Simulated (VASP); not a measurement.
# Ga4As3P (I-42m) in VASP: a series of runs

The runs below take Ga4As3P through single point, with PBE.

Program: VASP 6.6.1. These are calculated values, not measurements. Logs are shortened: lines on timing, memory, paths and dates and some standing lists are left out, and cuts for length are marked.

**1. The cell of the first run**

Symmetry: I-42m, No. 121, tetragonal system. The conventional cell has a = 5.684 Å, b = 5.684 Å, c = 11.365 Å, α = 90.00°, β = 90.00°, γ = 90.00°. Within 3.2 Å of P (site symmetry -42m) lie 4 Ga at 2.40 Å. Ga (site symmetry m) has 1 P at 2.40 Å and 3 As at 2.48 to 2.49 Å within 3.2 Å. Within 3.3 Å of As (site symmetry -4) lie 4 Ga at 2.48 Å. As (site symmetry -42m) has 4 Ga at 2.49 Å within 3.3 Å.

**2. Single point, PBE**

Input file INCAR:

```
ALGO = Normal
EDIFF = 1E-7
ENCUT = 520
GGA = PE
ISIF = 2
ISMEAR = 0
LASPH = True
LCHARG = False
LREAL = False
LWAVE = False
NBANDS = 46
NELM = 80
PREC = Accurate
SIGMA = 0.01
```

Input file KPOINTS:

```
k-points
0
Gamma
  6 6 6
```

Input file POSCAR:

```
Ga4As3P
1.0
   -2.8418448672      2.8418448672      5.6824502098
    2.8418448672     -2.8418448672      5.6824502098
    2.8418448672      2.8418448672     -5.6824502098
P Ga As
1 4 3
Direct
    0.0000000000      0.0000000000      0.0000000000
    0.6338754881      0.6338754881      0.5131786185
    0.8793031304      0.3661245119      0.0000000000
    0.1206968696      0.1206968696      0.4868213815
    0.3661245119      0.8793031304      0.0000000000
    0.2500000000      0.7500000000      0.5000000000
    0.5000000000      0.5000000000      0.0000000000
    0.7500000000      0.2500000000      0.5000000000
```

Potentials or basis: VASP PAW PBE potentials, release 64 (P, Ga_d, As).

Command:

```
cat potpaw_PBE.64/P/POTCAR potpaw_PBE.64/Ga_d/POTCAR potpaw_PBE.64/As/POTCAR > POTCAR
mpirun -np 1 vasp_std > vasp.out
```

OUTCAR:

```text
EDIFF = 1E-7
   ENCUT = 520
   GGA = PE
   ISIF = 2
   ISMEAR = 0
   LASPH = True
   LREAL = False
   NELM = 80
   PREC = Accurate

 ion  position               nearest neighbor table
   1  0.000  0.000  0.000-   2 2.40   3 2.40   4 2.40   5 2.40
   2  0.634  0.634  0.513-   1 2.40   6 2.48   8 2.48   7 2.49
   3  0.879  0.366  0.000-   1 2.40   6 2.48   8 2.48   7 2.49
   4  0.121  0.121  0.487-   1 2.40   6 2.48   8 2.48   7 2.49
   5  0.366  0.879  0.000-   1 2.40   8 2.48   6 2.48   7 2.49
   6  0.250  0.750  0.500-   2 2.48   4 2.48   5 2.48   3 2.48
   7  0.500  0.500  0.000-   2 2.49   3 2.49   5 2.49   4 2.49
   8  0.750  0.250  0.500-   2 2.48   3 2.48   4 2.48   5 2.48

  LATTYP: Found a body centered tetragonal cell.
 ALAT       =     5.6836897344
 C/A-ratio  =     1.9995638310

  Lattice vectors:

 A1 = (  -2.8418448672,   2.8418448672,   5.6824502098)
 A2 = (   2.8418448672,  -2.8418448672,   5.6824502098)
 A3 = (   2.8418448672,   2.8418448672,  -5.6824502098)

Analysis of symmetry for initial positions (statically):
=====================================================================
 Subroutine PRICEL returns:
 Original cell was already a primitive cell.

 Routine SETGRP: Setting up the symmetry group for a
 body centered tetragonal supercell.

 Subroutine GETGRP returns: Found  8 space group operations
 (whereof  8 operations were pure point group operations)
 out of a pool of 16 trial point group operations.

The static configuration has the point symmetry D_2d.

Analysis of symmetry for dynamics (positions and initial velocities):
=====================================================================
 Subroutine PRICEL returns:
 Original cell was already a primitive cell.

 Routine SETGRP: Setting up the symmetry group for a
 body centered tetragonal supercell.

 Subroutine GETGRP returns: Found  8 space group operations
 (whereof  8 operations were pure point group operations)
 out of a pool of 16 trial point group operations.

The dynamic configuration has the point symmetry D_2d.

 Subroutine INISYM returns: Found  8 space group operations
 (whereof  8 operations are pure point group operations),
 and found     1 'primitive' translations

----------------------------------------------------------------------------------------

                                     Primitive cell

  volume of cell :     183.5677

  direct lattice vectors                    reciprocal lattice vectors
    -2.841844867  2.841844867  5.682450210     0.000000000  0.175942046  0.087990212
     2.841844867 -2.841844867  5.682450210     0.175942046  0.000000000  0.087990212
     2.841844867  2.841844867 -5.682450210     0.175942046  0.175942046  0.000000000

  length of vectors
     6.960057822  6.960057822  6.960057822     0.196717770  0.196717770  0.248819627

  position of ions in fractional coordinates (direct lattice)
     0.000000000  0.000000000  0.000000000
     0.633875488  0.633875488  0.513178618
     0.879303130  0.366124512  0.000000000
     0.120696870  0.120696870  0.486821382
     0.366124512  0.879303130  0.000000000
     0.250000000  0.750000000  0.500000000
     0.500000000  0.500000000  0.000000000
     0.750000000  0.250000000  0.500000000

  ion indices of the primitive-cell ions
   primitive index   ion index
                 1           1
                 2           2
                 3           3
                 4           4
                 5           5
                 6           6
                 7           7
                 8           8

----------------------------------------------------------------------------------------

 KPOINTS: k-points

Automatic generation of k-mesh.
 Grid dimensions read from file:
 generate k-points for:    6    6    6

 Generating k-lattice:

  Cartesian coordinates                     Fractional coordinates (reciprocal lattice)
     0.000000000  0.029323674  0.014665035     0.166666667  0.000000000 -0.000000000
     0.029323674  0.000000000  0.014665035     0.000000000  0.166666667 -0.000000000
     0.029323674  0.029323674  0.000000000     0.000000000  0.000000000  0.166666667

  Length of vectors
     0.032786295  0.032786295  0.041469938

  Shift w.r.t. Gamma in fractional coordinates (k-lattice)
     0.000000000  0.000000000  0.000000000

 Subroutine IBZKPT returns following result:
 ===========================================

 Found     30 irreducible k-points:

 Following reciprocal coordinates:
            Coordinates               Weight
  0.000000  0.000000  0.000000      1.000000
  0.166667  0.000000  0.000000      8.000000
  0.333333  0.000000  0.000000      8.000000
  0.500000  0.000000  0.000000      4.000000
  0.166667  0.166667  0.000000      8.000000
  0.333333  0.166667 -0.000000     16.000000
[... 16 lines left out ...]
 -0.333333 -0.333333  0.166667      8.000000
 -0.166667 -0.333333  0.166667      8.000000
 [... further k-points ...]
   k-points           NKPTS =     30   k-points in BZ     NKDIM =     30   number of bands    NBANDS=     46
   number of dos      NEDOS =    301   number of ions     NIONS =      8
   total plane-waves  NPLWV = 157464
   dimension x,y,z NGX =    54 NGY =   54 NGZ =   54
   dimension x,y,z NGXF=   108 NGYF=  108 NGZF=  108
   ions per type =               1   4   3
   NGX,Y,Z   is equivalent  to a cutoff of  12.90, 12.90, 12.90 a.u.
   NGXF,Y,Z  is equivalent  to a cutoff of  25.80, 25.80, 25.80 a.u.
 SYSTEM =  unknown system
   PREC   = accura    normal or accurate (medium, high low for compatibility)
   ISTART =      0    job   : 0-new  1-cont  2-samecut
   ICHARG =      2    charge: 1-file 2-atom 10-const
   ISPIN  =      1    spin polarized calculation?
   LNONCOLLINEAR =      F non collinear calculations
   LSORBIT =      F    spin-orbit coupling
   LASPH  =      T    aspherical Exc in radial PAW
   ENCUT  =  520.0 eV  38.22 Ry    6.18 a.u.  12.94 12.94 12.94*2*pi/ulx,y,z
   NELM   =     80;   NELMIN=  2; NELMDL= -5     # of ELM steps
   EDIFF  = 0.1E-06   stopping-criterion for ELM
   LREAL  =      F    real-space projection
   EDIFFG = 0.1E-05   stopping-criterion for IOM
   NSW    =      0    number of steps for IOM
   IBRION =     -1    ionic relax: 0-MD 1-quasi-New 2-CG
   NFREE  =      0    steps in history (QN), initial steepest desc. (CG)
   ISIF   =      2    stress and relaxation
   ISYM   =      2    0-nonsym 1-usesym 2-fastsym
   POTIM  = 0.5000    time-step for ionic-motion
   TEBEG  =    0.0;   TEEND  =   0.0 temperature during run
   PSTRESS=    0.0 pullay stress
   NELECT =      72.0000    total number of electrons
   NUPDOWN=      -1.0000    fix difference up-down
   EMIN   =  10.00;   EMAX   =-10.00  energy-range for DOS
   EFERMI =   0.00;   METHOD = LEGACY
   ISMEAR =     0;   SIGMA  =   0.01  broadening in eV -4-tet -1-fermi 0-gaus
   EFERMI_NEDOS =   21; number of points for ismear=-14 and -15
   IALGO  =     38    algorithm
   IMIX   =      4    mixing-type and parameters
     AMIX     =   0.40;   BMIX     =  1.00
     AMIX_MAG =   1.60;   BMIX_MAG =  1.00
  volume/ion in A,a.u.               =      22.95       154.85
  Fermi-wavevector in a.u.,A,eV,Ry     =   1.198359  2.264570 19.538835  1.436064
  Thomas-Fermi vector in A             =   2.334250
   LORBIT       =      0    0 simple, 1 ext, 2 COOP (PROOUT), +10 PAW based schemes
   GGA     = PE    functional components
   LHFCALC =     F    Hartree Fock is set to
   AEXX    =    0.0000 exact exchange contribution
   IVDW    =     0    specifies the selected vdW correction
   LEPSILON=     F    determine dielectric tensor
   LRPA    =     F    only Hartree local field effects (RPA)
 non-spin polarized calculation
 Gauss-broadening in eV      SIGMA  =   0.01
  energy-cutoff  :      520.00
  volume of cell :      183.57
 maximum number of plane-waves:      4964
 NGX is ok and might be reduce to    54
   NGX = 25   NGY = 25   NGZ = 25

 number of electron      72.0000006 magnetization

 Free energy of the ion-electron system (eV)
  ---------------------------------------------------
  ext. energy  EPLUGINS =         0.00000000
  ---------------------------------------------------
  free energy    TOTEN  =       -33.92005242 eV

  energy without entropy =      -33.92005242  energy(sigma->0) =      -33.92005242

 E-fermi :   3.7823     XC(G=0):  -9.4588

 val. band max:        3.7036773933   @ k =   0.0000   0.0000   0.0000
 cond. band min:       4.2066632819   @ k =   0.0000   0.0000   0.0000
 fundamental gap:      0.5029858886
 Fermi energy:         3.7823229595

 k-point     1 :       0.0000    0.0000    0.0000
  band No.  band energies     occupation
      1     -11.0732      2.00000
      2     -11.0621      2.00000
      3     -11.0589      2.00000
      4     -10.9768      2.00000
      5     -10.9768      2.00000
      6     -10.9768      2.00000
[... 38 lines left out ...]
     45       8.3729      0.00000
     46       8.4232      0.00000

 k-point     2 :       0.1667    0.0000    0.0000
  band No.  band energies     occupation
      1     -11.0692      2.00000
      2     -11.0604      2.00000
      3     -11.0570      2.00000
      4     -10.9860      2.00000
      5     -10.9742      2.00000
      6     -10.9732      2.00000
[... 38 lines left out ...]
     45       8.0773      0.00000
     46       8.9049      0.00000

 k-point     3 :       0.3333    0.0000    0.0000
  band No.  band energies     occupation
      1     -11.0606      2.00000
      2     -11.0560      2.00000
      3     -11.0490      2.00000
      4     -11.0077      2.00000
      5     -10.9671      2.00000
      6     -10.9649      2.00000
[... 38 lines left out ...]
     45       8.8605      0.00000
     46       9.0443      0.00000

 k-point     4 :       0.5000    0.0000    0.0000
  band No.  band energies     occupation
      1     -11.0566      2.00000
      2     -11.0528      2.00000
      3     -11.0354      2.00000
      4     -11.0277      2.00000
      5     -10.9590      2.00000
      6     -10.9584      2.00000
[... 920 lines left out ...]
     45       8.3142      0.00000
     46       8.8247      0.00000

 k-point    23 :      -0.3333   -0.3333    0.1667
  band No.  band energies     occupation
      1     -11.0658      2.00000
      2     -11.0615      2.00000
      3     -11.0500      2.00000
      4     -11.0107      2.00000
      5     -10.9667      2.00000
      6     -10.9650      2.00000
[... 38 lines left out ...]
     45       8.7363      0.00000
     46       9.2062      0.00000

 k-point    24 :      -0.1667   -0.3333    0.1667
  band No.  band energies     occupation
      1     -11.0665      2.00000
      2     -11.0624      2.00000
      3     -11.0587      2.00000
      4     -10.9977      2.00000
      5     -10.9711      2.00000
      6     -10.9687      2.00000
[... 38 lines left out ...]
     45       8.1141      0.00000
     46       8.7373      0.00000

 [... further k-points ...]
[... 5 lines left out ...]
  --------------------------------------------------------------------------------------
  -------------------------------------------------------------------------------------
  Total        0.1518948      0.1518948      0.1486001      0.0000000      0.0000000      0.0000000
  in kB        1.3257362      1.3257362      1.2969797      0.0000000      0.0000000      0.0000000
  external PRESSURE =       1.3161507 kB  Pullay stress =       0.0000000 kB

 VOLUME and BASIS-vectors are now :
 -----------------------------------------------------------------------------
  energy-cutoff  :      520.00
  volume of cell :      183.57
      direct lattice vectors                 reciprocal lattice vectors
    -2.841844867  2.841844867  5.682450210     0.000000000  0.175942046  0.087990212
     2.841844867 -2.841844867  5.682450210     0.175942046  0.000000000  0.087990212
     2.841844867  2.841844867 -5.682450210     0.175942046  0.175942046  0.000000000

 POSITION                                       TOTAL-FORCE (eV/Angst)
 -----------------------------------------------------------------------------------
      0.00000      0.00000      0.00000         0.000000     -0.000000      0.000000
      1.45837      1.45837      4.28782         0.007367      0.007367      0.008335
     -1.45837      1.45837      7.07708        -0.007367      0.007367     -0.008335
      1.38347      1.38347     -1.39463        -0.007367     -0.007367      0.008335
      1.45837     -1.45837      7.07708         0.007367     -0.007367     -0.008335
      2.84184     -0.00000      2.84123         0.000000     -0.000000     -0.000000
      0.00000      0.00000      5.68245         0.000000     -0.000000     -0.000000
     -0.00000      2.84184      2.84123         0.000000     -0.000000      0.000000
 -----------------------------------------------------------------------------------
    total drift:                                0.000008      0.000008     -0.000001

  FREE ENERGIE OF THE ION-ELECTRON SYSTEM (eV)
  ---------------------------------------------------
  free  energy   TOTEN  =       -33.9200524166 eV

  energy  without entropy=      -33.9200524166  energy(sigma->0) =      -33.92005242
```

Run time: 8.8 min. Hardware: 1 thread of Intel Xeon Platinum 8488C (Sapphire Rapids), shared host; peak memory 0.51 GiB.

Results:

| Item | Value |
| --- | --- |
| Free energy | -33.9201 eV |
| Pressure | 0.1 GPa |
| Largest force | 0.013 eV/Å |
| Band gap on the k mesh | 0.50 eV |

Forces in eV/Å, atoms in the order of the input:
```
P    0.000  0.000  0.000
Ga   0.007  0.007  0.008
Ga  -0.007  0.007 -0.008
Ga  -0.007 -0.007  0.008
Ga   0.007 -0.007 -0.008
As   0.000  0.000  0.000
As   0.000  0.000  0.000
As   0.000  0.000  0.000
```

(Continued in part 2 of 2.)
